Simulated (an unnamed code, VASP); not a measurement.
# Two plane-wave programs on In3P2

```xyz
10
Lattice="3.2583 1.8812 5.9307 -3.2583 1.8812 5.9307 0.0000 -3.7624 5.9307" Properties=species:S:1:pos:R:3 pbc="T T T"
In   -1.2626   -1.8812    7.4133
In    2.2605   -0.1528    7.4133
In   -0.9979    2.0341    7.4133
In    1.2626    1.8812   10.3787
In   -2.2605    0.1528   10.3787
In    0.9979   -2.0341   10.3787
P     0.0000    0.0000   15.1620
P     0.0000    0.0000   11.5260
P     0.0000    0.0000    2.6300
P     0.0000    0.0000    6.2660
```

Alike in both runs: task relaxation of cell and atoms; functional PBE; k mesh 3 × 3 × 3; occupations gaussian, width 0.1 eV; no spin polarisation.

|  | VASP | unnamed code |
| --- | --- | --- |
| version | VASP 6.6.1 | unnamed code |
| potentials or method | VASP PAW PBE potentials, release 64 (In_d, P), cutoff 600 eV | scalar-relativistic, plane waves, PAW |
| valence electrons in the cell | 98 | 98 |

VASP gave:

| Quantity | Value |
| --- | --- |
| gap on the k mesh at the Fermi level, each at its own relaxed structure (eV) | 0.03 |
| relaxed volume (Å³/atom) | 26.47 |
| relaxed cell length with the largest relative difference (Å) | 7.362 |

Question: Which values does the unnamed code return?

Answer: gap on the k mesh at the Fermi level, each at its own relaxed structure (eV): 0.03; relaxed volume (Å³/atom): 26.46; relaxed cell length with the largest relative difference (Å): 7.348.

Noted on VASP's run: the volume moved by over 15 %.

Cost of the runs:

- unnamed code: 40 s of wall time on 1 thread of an Arm Neoverse V1, started by `dft run input.yaml --threads 1 --pin off --max-ram 2560MiB --backend cpu --events-out ev --progress --plain --runs-dir out`.

Each run was timed once on a shared host, so it is rough. The unnamed code's time covers its whole relaxation, of 6 steps. The unnamed code was a development build. These times show the scale of the cost.
